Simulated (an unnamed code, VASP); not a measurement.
**NbTe2 in VASP and in the unnamed code**

INCAR

```
SYSTEM = NbTe2
PREC = Accurate
ENCUT = 500
EDIFF = 1E-7
ISMEAR = -1
SIGMA = 0.03
LREAL = .FALSE.
LASPH = .TRUE.
NELM = 120
ALGO = Normal
ISIF = 3
LWAVE = .FALSE.
LCHARG = .FALSE.
GGA = PE
IBRION = 2
NSW = 100
EDIFFG = -0.005
GGA_COMPAT = .FALSE.
NELMIN = 4
```

Contents of KPOINTS:

```
regular mesh
0
G
  9 9 9
  0 0 0
```

The input POSCAR:

```
NbTe2
1.0
    0.0000000000      3.2424318032      3.2424318032
    3.2424318032      0.0000000000      3.2424318032
    3.2424318032      3.2424318032      0.0000000000
Nb Te
1 2
Direct
    0.0000000000      0.0000000000      0.0000000000
    0.2500000000      0.2500000000      0.2500000000
    0.7500000000      0.7500000000      0.7500000000
```

Input for the unnamed code:

```yaml
crystal:
  lattice:
    - [0.0, 3.2424318032, 3.2424318032]
    - [3.2424318032, 0.0, 3.2424318032]
    - [3.2424318032, 3.2424318032, 0.0]
  atoms:
    - { symbol: Nb, position: [0.0, 0.0, 0.0] }
    - { symbol: Te, position: [0.25, 0.25, 0.25] }
    - { symbol: Te, position: [0.75, 0.75, 0.75] }
kpoints:
  mp_grid: { grid: [9, 9, 9] }
scf:
  occupations: { method: fermi_dirac, width: 0.03 }
hamiltonian:
  xc: pbe
  pseudopotentials: { kind: paw }
output:
  forces: true
  stress: true
  write_density: true
  write_potential: true
  elf: true
  volumetric_format: npy
relax:
  f_tol: 0.005
  max_steps: 80
  cell: {}
```

Alike in both runs: task relaxation of cell and atoms; functional PBE; k mesh 9 × 9 × 9; occupations fermi-dirac, width 0.03 eV; no spin polarisation.

```csv
,VASP,unnamed code
version,VASP 6.6.1,unnamed code
potentials or method,"VASP PAW PBE potentials, release 64 (Nb_sv, Te)","PAW with the unnamed code's default frozen-core files, scalar-relativistic"
plane-wave cutoff (eV),500,420
valence electrons in the cell,25,45
```

|  | VASP | unnamed code | unnamed code less VASP |
| --- | --- | --- | --- |
| relaxed volume (Å³/atom) | 26.92 | 26.97 | +0.053 |
| relaxed length of the cell vector where the two differ most in proportion (Å) | 4.852 | 4.855 | +0.0032 |

VASP's potentials hold 25 valence electrons a cell and the unnamed code's 45, so a difference there can come from the potentials and not from the codes.

Neither program's run includes spin-orbit coupling. Noted on VASP's run: the volume moved by over 15 %.

Run times:

|  | VASP | unnamed code |
| --- | --- | --- |
| wall time | not given | 14 s |
| run on | 1 core | 1 thread |
| processor | Intel Xeon 8481C | Intel Xeon Platinum 8488C (Sapphire Rapids) |
| launch command | `mpirun -np 1 vasp_std > vasp.out` | `dft run input.yaml --threads 1 --pin off --max-ram 3072MiB --backend cpu --events-out ev --progress --plain --runs-dir out` |

Each run was timed once on a shared host, so it is rough. The unnamed code's time covers its whole relaxation, of 5 steps. The unnamed code was a development build. These times show the scale of the cost.
